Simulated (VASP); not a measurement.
Wanted: the native input for a VASP 6.6.1 run.

| Quantity | Value |
| --- | --- |
| Task | electric field gradients |
| Functional | PBE |
| Potentials or basis | VASP PAW PBE potentials, release 64 (Pt) |
| Cutoff | 400 eV |
| k mesh | 15 × 15 × 15 |
| Occupations | fermi-dirac, width 0.05 eV |
| Spin | no spin polarisation |
| Dipole correction | no |
| Further INCAR settings | ALGO = Normal; EDIFF = 1e-08; NBANDS = 11 |

The structure of Pt lies in POSCAR:

```
Pt
1.0
   -1.5813260703      1.5813260703      1.5813260703
    1.5813260703     -1.5813260703      1.5813260703
    1.5813260703      1.5813260703     -1.5813260703
Pt
1
Direct
    0.0000000000      0.0000000000      0.0000000000
```

This isn't the form of Pt at room conditions, which is fcc.

The input as run:

INCAR

```
SYSTEM = Pt
PREC = Accurate ; ENCUT = 400
EDIFF = 1E-8 ; ISMEAR = -1
SIGMA = 0.05 ; LREAL = .FALSE.
LASPH = .TRUE. ; NELM = 120
ALGO = Normal ; ISIF = 2
LWAVE = .FALSE. ; LCHARG = .FALSE.
GGA = PE ; LEFG = .TRUE.
NBANDS = 11 ; GGA_COMPAT = .FALSE.
```

KPOINTS

```
Automatic mesh
0
G
  15 15 15
  0 0 0
```

Potentials or basis: VASP PAW PBE potentials, release 64 (Pt).

Run with:

```console
$ cat potpaw_PBE.64/Pt/POTCAR > POTCAR
$ mpirun -np 1 vasp_std > vasp.out
```

It gave:

- Pressure: -0.4 GPa
- Band gap on the k mesh: zero (bands 5 and 6 overlap by 2.09 eV)
- Largest electric field gradient by atom: under 0.05 V/Å² on every atom

Caveat: spin-orbit coupling is left out, which moves the levels of the heavy elements.

Wall time 5.4 s on 1 thread of Intel Xeon 8481C (shared host), peak memory 0.13 GiB.
